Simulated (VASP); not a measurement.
# HOsF6 (R-3) in VASP: single point with PBEsol

Aim: the single point of HOsF6 with PBEsol.

All numbers are computed with VASP 6.6.1; they aren't measurements. Logs are shortened: lines on timing, memory, paths and dates and some standing lists are left out, and cuts for length are marked.

## 1. The cell of the first run

The structure is trigonal, space group R-3 (No. 148). The conventional cell has a = 6.755 Å, b = 6.755 Å, c = 6.756 Å, α = 90.00°, β = 90.00°, γ = 120.00°. Os (site symmetry -3) has 6 F at 1.64 Å within 2.2 Å. Within 2.3 Å of F (site symmetry 1) lie 1 Os at 1.64 Å and 2 F at 2.24 Å. Within 3.4 Å of H (site symmetry -3) lie 12 F at 2.56 to 2.86 Å and 2 Os at 3.38 Å.

## 2. Single point, PBEsol

Contents of POSCAR:

```
HOsF6
1.0
    4.5035900000      0.0000000000      0.0000000000
   -0.5628900000      4.4682720000      0.0000000000
   -0.5628900000     -0.6382450000      4.4224600000
Os F H
1 6 1
Direct
    0.0000000000      0.0000000000      0.0000000000
    0.7170000000      0.7890000000      0.1030000000
    0.1030000000      0.7170000000      0.7890000000
    0.7890000000      0.1030000000      0.7170000000
    0.2830000000      0.2110000000      0.8970000000
    0.8970000000      0.2830000000      0.2110000000
    0.2110000000      0.8970000000      0.2830000000
    0.5000000000      0.5000000000      0.5000000000
```

Contents of INCAR.step1:

```
SYSTEM = HOsF6
PREC = Accurate
ENCUT = 520
EDIFF = 1E-6
ISMEAR = -1
SIGMA = 0.1
LREAL = .False.
LASPH = .True.
NELM = 120
ALGO = Normal
ISIF = 2
LWAVE = .False.
LCHARG = .True.
LMAXMIX = 4
GGA = PS
NBANDS = 36
GGA_COMPAT = .False.
NEDOS = 2001
LORBIT = 11
```

Contents of KPOINTS.step1:

```
regular mesh
0
Gamma
  6 6 6
  0 0 0
```

Contents of INCAR.step2:

```
SYSTEM = HOsF6
PREC = Accurate
ENCUT = 520
EDIFF = 1E-6
ISMEAR = -5
SIGMA = 0.1
LREAL = .False.
LASPH = .True.
NELM = 120
ALGO = Normal
ISIF = 2
LWAVE = .False.
LCHARG = .False.
LMAXMIX = 4
GGA = PS
LORBIT = 10
NEDOS = 1001
ICHARG = 11
GGA_COMPAT = .False.
```

Contents of KPOINTS.step2:

```
regular mesh
0
Gamma
  9 9 9
  0 0 0
```

Potentials or basis: VASP PAW PBE potentials, release 64 (Os, F, H).

Started as:

```sh
cat potpaw_PBE.64/Os/POTCAR potpaw_PBE.64/F/POTCAR potpaw_PBE.64/H/POTCAR > POTCAR
cp INCAR.step1 INCAR
cp KPOINTS.step1 KPOINTS
mpirun -np 1 vasp_std > vasp.out
cp INCAR.step2 INCAR
cp KPOINTS.step2 KPOINTS
mpirun -np 1 vasp_std > vasp.out
```

OUTCAR:

```text
SYSTEM = HOsF6
   PREC = Accurate
   ENCUT = 520
   EDIFF = 1E-6
   ISMEAR = -5
   LREAL = .False.
   LASPH = .True.
   NELM = 120
   ISIF = 2
   GGA = PS
   LORBIT = 10
   ICHARG = 11

 ion  position               nearest neighbor table
   1  0.000  0.000  0.000-   2 1.64   5 1.64   4 1.64   7 1.64   6 1.64   3 1.64
   2  0.717  0.789  0.103-   1 1.64
   3  0.103  0.717  0.789-   1 1.64
   4  0.789  0.103  0.717-   1 1.64
   5  0.283  0.211  0.897-   1 1.64
   6  0.897  0.283  0.211-   1 1.64
   7  0.211  0.897  0.283-   1 1.64
   8  0.500  0.500  0.500-

  LATTYP: Found a trigonal (rhomboedric) cell.
 ALAT       =     4.5035874387
 COS(alpha) =    -0.1249860090

  Lattice vectors:

 A1 = (   4.5035900000,   0.0000000000,   0.0000000000)
 A2 = (  -0.5628900000,   4.4682720000,   0.0000000000)
 A3 = (  -0.5628900000,  -0.6382450000,   4.4224600000)

Analysis of symmetry for initial positions (statically):
=====================================================================
 Subroutine PRICEL returns:
 Original cell was already a primitive cell.

 Routine SETGRP: Setting up the symmetry group for a
 trigonal (rhombohedral) supercell.

 Subroutine GETGRP returns: Found  6 space group operations
 (whereof  6 operations were pure point group operations)
 out of a pool of 12 trial point group operations.

The static configuration has the point symmetry S_6 .

Analysis of symmetry for dynamics (positions and initial velocities):
=====================================================================
 Subroutine PRICEL returns:
 Original cell was already a primitive cell.

 Routine SETGRP: Setting up the symmetry group for a
 trigonal (rhombohedral) supercell.

 Subroutine GETGRP returns: Found  6 space group operations
 (whereof  6 operations were pure point group operations)
 out of a pool of 12 trial point group operations.

The dynamic configuration has the point symmetry S_6 .

 Subroutine INISYM returns: Found  6 space group operations
 (whereof  6 operations are pure point group operations),
 and found     1 'primitive' translations

----------------------------------------------------------------------------------------

                                     Primitive cell

  volume of cell :      88.9943

  direct lattice vectors                    reciprocal lattice vectors
     4.503590000  0.000000000  0.000000000     0.222045080  0.027972101  0.032298768
    -0.562890000  4.468272000  0.000000000     0.000000000  0.223800163  0.032298615
    -0.562890000 -0.638245000  4.422460000     0.000000000  0.000000000  0.226118495

  length of vectors
     4.503590000  4.503587439  4.503593486     0.226118699  0.226118804  0.226118495

  position of ions in fractional coordinates (direct lattice)
     0.000000000  0.000000000  0.000000000
     0.717000000  0.789000000  0.103000000
     0.103000000  0.717000000  0.789000000
     0.789000000  0.103000000  0.717000000
     0.283000000  0.211000000  0.897000000
     0.897000000  0.283000000  0.211000000
     0.211000000  0.897000000  0.283000000
     0.500000000  0.500000000  0.500000000

  ion indices of the primitive-cell ions
   primitive index   ion index
                 1           1
                 2           2
                 3           3
                 4           4
                 5           5
                 6           6
                 7           7
                 8           8

----------------------------------------------------------------------------------------

 KPOINTS: regular mesh

Automatic generation of k-mesh.
 Grid dimensions read from file:
 generate k-points for:    9    9    9

 Generating k-lattice:

  Cartesian coordinates                     Fractional coordinates (reciprocal lattice)
     0.024671676  0.003108011  0.003588752     0.111111111  0.000000000 -0.000000000
     0.000000000  0.024866685  0.003588735     0.000000000  0.111111111  0.000000000
     0.000000000  0.000000000  0.025124277     0.000000000  0.000000000  0.111111111

  Length of vectors
     0.025124300  0.025124312  0.025124277

  Shift w.r.t. Gamma in fractional coordinates (k-lattice)
     0.000000000  0.000000000  0.000000000

 TETIRR: Found   2099 inequivalent tetrahedra from     4374

 Subroutine IBZKPT returns following result:
 ===========================================

 Found    125 irreducible k-points:

 Following reciprocal coordinates:
            Coordinates               Weight
  0.000000  0.000000  0.000000      1.000000
  0.111111  0.000000  0.000000      6.000000
  0.222222  0.000000  0.000000      6.000000
  0.333333 -0.000000  0.000000      6.000000
  0.444444  0.000000  0.000000      6.000000
  0.111111  0.111111  0.000000      6.000000
[... 16 lines left out ...]
  0.444444  0.222222 -0.000000      6.000000
 -0.444444  0.000000 -0.222222      6.000000
 [... further k-points ...]
   k-points           NKPTS =    125   k-points in BZ     NKDIM =    125   number of bands    NBANDS=     30
   number of dos      NEDOS =   1001   number of ions     NIONS =      8
   total plane-waves  NPLWV =  46656
   dimension x,y,z NGX =    36 NGY =   36 NGZ =   36
   dimension x,y,z NGXF=    72 NGYF=   72 NGZF=   72
   ions per type =               1   6   1
   NGX,Y,Z   is equivalent  to a cutoff of  13.29, 13.29, 13.29 a.u.
   NGXF,Y,Z  is equivalent  to a cutoff of  26.58, 26.58, 26.58 a.u.
 SYSTEM =  HOsF6
   PREC   = accura    normal or accurate (medium, high low for compatibility)
   ISTART =      0    job   : 0-new  1-cont  2-samecut
   ICHARG =     11    charge: 1-file 2-atom 10-const
   ISPIN  =      1    spin polarized calculation?
   LNONCOLLINEAR =      F non collinear calculations
   LSORBIT =      F    spin-orbit coupling
   LASPH  =      T    aspherical Exc in radial PAW
   ENCUT  =  520.0 eV  38.22 Ry    6.18 a.u.   8.37  8.37  8.37*2*pi/ulx,y,z
   NELM   =    120;   NELMIN=  2; NELMDL=  0     # of ELM steps
   EDIFF  = 0.1E-05   stopping-criterion for ELM
   LREAL  =      F    real-space projection
   EDIFFG = 0.1E-04   stopping-criterion for IOM
   NSW    =      0    number of steps for IOM
   IBRION =     -1    ionic relax: 0-MD 1-quasi-New 2-CG
   NFREE  =      0    steps in history (QN), initial steepest desc. (CG)
   ISIF   =      2    stress and relaxation
   ISYM   =      2    0-nonsym 1-usesym 2-fastsym
   POTIM  = 0.5000    time-step for ionic-motion
   TEBEG  =    0.0;   TEEND  =   0.0 temperature during run
   PSTRESS=    0.0 pullay stress
   NELECT =      51.0000    total number of electrons
   NUPDOWN=      -1.0000    fix difference up-down
   EMIN   =  10.00;   EMAX   =-10.00  energy-range for DOS
   EFERMI =   0.00;   METHOD = LEGACY
   ISMEAR =    -5;   SIGMA  =   0.10  broadening in eV -4-tet -1-fermi 0-gaus
   EFERMI_NEDOS =   21; number of points for ismear=-14 and -15
   IALGO  =     38    algorithm
   IMIX   =      4    mixing-type and parameters
     AMIX     =   0.40;   BMIX     =  1.00
     AMIX_MAG =   1.60;   BMIX_MAG =  1.00
  volume/ion in A,a.u.               =      11.12        75.07
  Fermi-wavevector in a.u.,A,eV,Ry     =   1.359808  2.569664 25.158213  1.849076
  Thomas-Fermi vector in A             =   2.486524
   LORBIT       =     10    0 simple, 1 ext, 2 COOP (PROOUT), +10 PAW based schemes
   GGA     = PS    functional components
   LHFCALC =     F    Hartree Fock is set to
   AEXX    =    0.0000 exact exchange contribution
   IVDW    =     0    specifies the selected vdW correction
   LEPSILON=     F    determine dielectric tensor
   LRPA    =     F    only Hartree local field effects (RPA)
 non-spin polarized calculation
 Fermi weights with tetrahedron method with Bloechl corrections
  energy-cutoff  :      520.00
  volume of cell :       88.99
 maximum number of plane-waves:      2438
 NGX is ok and might be reduce to    36

 number of electron      51.0000028 magnetization

 Free energy of the ion-electron system (eV)
  ---------------------------------------------------
  ext. energy  EPLUGINS =         0.00000000
  ---------------------------------------------------
  free energy    TOTEN  =       -27.82791432 eV

  energy without entropy =      -27.82791432  energy(sigma->0) =      -27.82791432

 E-fermi :   1.8692     XC(G=0):  -9.7982

 val. band max:        1.8668657218   @ k =  -0.3333   0.0000  -0.2222
 cond. band min:       1.8626668233   @ k =  -0.3333   0.2222   0.1111
 fundamental gap:     -0.0041988985
 Fermi energy:         1.8692029068

 k-point     1 :       0.0000    0.0000    0.0000
  band No.  band energies     occupation
      1     -25.5889      2.00000
      2     -25.1685      2.00000
      3     -25.1685      2.00000
      4     -23.3979      2.00000
      5     -23.3978      2.00000
      6     -23.1282      2.00000
[... 22 lines left out ...]
     29       9.2268      0.00000
     30       9.7397      0.00000

 k-point     2 :       0.1111    0.0000    0.0000
  band No.  band energies     occupation
      1     -25.5736      2.00000
      2     -25.1760      2.00000
      3     -25.1670      2.00000
      4     -23.4123      2.00000
      5     -23.3868      2.00000
      6     -23.1373      2.00000
[... 22 lines left out ...]
     29       9.1281      0.00000
     30       9.7238      0.00000

 k-point     3 :       0.2222    0.0000    0.0000
  band No.  band energies     occupation
      1     -25.5350      2.00000
      2     -25.1947      2.00000
      3     -25.1627      2.00000
      4     -23.4555      2.00000
      5     -23.3598      2.00000
      6     -23.1566      2.00000
[... 22 lines left out ...]
     29       8.9229      0.00000
     30       9.7071      0.00000

 k-point     4 :       0.3333   -0.0000    0.0000
  band No.  band energies     occupation
      1     -25.4914      2.00000
      2     -25.2138      2.00000
      3     -25.1549      2.00000
      4     -23.5145      2.00000
      5     -23.3303      2.00000
      6     -23.1709      2.00000
[... 22 lines left out ...]
     29       8.7366      0.00000
     30       9.7148      0.00000

 k-point     5 :       0.4444    0.0000    0.0000
  band No.  band energies     occupation
      1     -25.4639      2.00000
      2     -25.2245      2.00000
      3     -25.1476      2.00000
      4     -23.5584      2.00000
      5     -23.3119      2.00000
      6     -23.1765      2.00000
[... 22 lines left out ...]
     29       8.6321      0.00000
     30       9.7128      0.00000
[... 526 lines left out ...]
     29       9.0351      0.00000
     30       9.8689      0.00000

 k-point    22 :      -0.3333    0.0000   -0.2222
  band No.  band energies     occupation
      1     -25.4352      2.00000
      2     -25.2270      2.00000
      3     -25.1677      2.00000
      4     -23.4954      2.00000
      5     -23.3665      2.00000
      6     -23.1960      2.00000
[... 22 lines left out ...]
     29       9.0223      0.00000
     30       9.7420      0.00000

 k-point    23 :       0.4444    0.2222   -0.0000
  band No.  band energies     occupation
      1     -25.4116      2.00000
      2     -25.2333      2.00000
      3     -25.1718      2.00000
      4     -23.5364      2.00000
      5     -23.3276      2.00000
      6     -23.2080      2.00000
[... 22 lines left out ...]
     29       9.0621      0.00000
     30       9.8241      0.00000

 k-point    24 :      -0.4444    0.0000   -0.2222
  band No.  band energies     occupation
      1     -25.4095      2.00000
      2     -25.2449      2.00000
      3     -25.1619      2.00000
      4     -23.5297      2.00000
      5     -23.3458      2.00000
      6     -23.1969      2.00000
[... 22 lines left out ...]
     29       9.0495      0.00000
     30       9.7434      0.00000

 [... further k-points ...]

------------------------ aborting loop because EDIFF is reached ----------------------------------------

  FORCE on cell =-STRESS in cart. coord.  units (eV):
  Direction    XX          YY          ZZ          XY          YZ          ZX
  --------------------------------------------------------------------------------------
  -------------------------------------------------------------------------------------
  Total       44.6351013     44.2856699     43.7617633     -1.3866963     -1.8155218     -1.6011919
  in kB      803.5719066    797.2810455    787.8490821    -24.9648849    -32.6850898    -28.8264801
  external PRESSURE =     796.2340114 kB  Pullay stress =       0.0000000 kB

 VOLUME and BASIS-vectors are now :
 -----------------------------------------------------------------------------
  energy-cutoff  :      520.00
  volume of cell :       88.99
      direct lattice vectors                 reciprocal lattice vectors
     4.503590000  0.000000000  0.000000000     0.222045080  0.027972101  0.032298768
    -0.562890000  4.468272000  0.000000000     0.000000000  0.223800163  0.032298615
    -0.562890000 -0.638245000  4.422460000     0.000000000  0.000000000  0.226118495

 POSITION                                       TOTAL-FORCE (eV/Angst)
 -----------------------------------------------------------------------------------
      0.00000      0.00000      0.00000         0.000000      0.000000      0.000000
      2.72698      3.45973      0.45551       -10.304024     -8.605155      2.891916
     -0.38384      2.70018      3.48932         5.347207     -9.711850     -8.103849
      3.09176      0.00261      3.17090        -7.249815      4.476164    -10.769826
      0.65083      0.37030      3.96695        10.304024      8.605155     -2.891916
      3.76165      1.12985      0.93314        -5.347207      9.711850      8.103849
      0.28605      3.82742      1.25156         7.249815     -4.476164     10.769826
      1.68891      1.91501      2.21123         0.000000      0.000000      0.000000
 -----------------------------------------------------------------------------------
    total drift:                               -0.000000     -0.000000     -0.000000

  FREE ENERGIE OF THE ION-ELECTRON SYSTEM (eV)
  ---------------------------------------------------
  free  energy   TOTEN  =       -27.8279143152 eV

  energy  without entropy=      -27.8279143152  energy(sigma->0) =      -27.82791432

 total charge

# of ion       s       p       d       tot
------------------------------------------
    1        1.019   1.967   6.712   9.698
    2        1.757   4.411   0.000   6.168
    3        1.757   4.411   0.000   6.168
    4        1.757   4.411   0.000   6.168
    5        1.757   4.411   0.000   6.168
    6        1.757   4.411   0.000   6.168
    7        1.757   4.411   0.000   6.168
    8        0.390   0.001   0.000   0.390
--------------------------------------------------
tot         11.953  28.434   6.712  47.098
```

Run time: 5.3 min. Hardware: 1 thread of AMD EPYC 7R13 (Zen 3), shared host; peak memory 0.37 GiB.

What came out:

```
Valence electrons inside the program's atomic spheres : Os 9.70; F 6.17; H 0.39
```

Levels at points of the mesh, in eV from the Fermi level:
| k point | band 24 | band 25 | band 26 | band 27 | band 28 | band 29 |
| --- | --- | --- | --- | --- | --- | --- |
| (0.00, 0.00, 0.00) | -5.06 | -0.36 | -0.03 | -0.03 | 0.37 | 7.36 |

Caveat: the PAW data sets were made with another functional, which shifts forces and pressure a little; spin-orbit coupling is left out, which moves the levels of the heavy elements; an odd number of electrons without spin polarisation forces a metal; a magnetic or distorted state may lie lower.
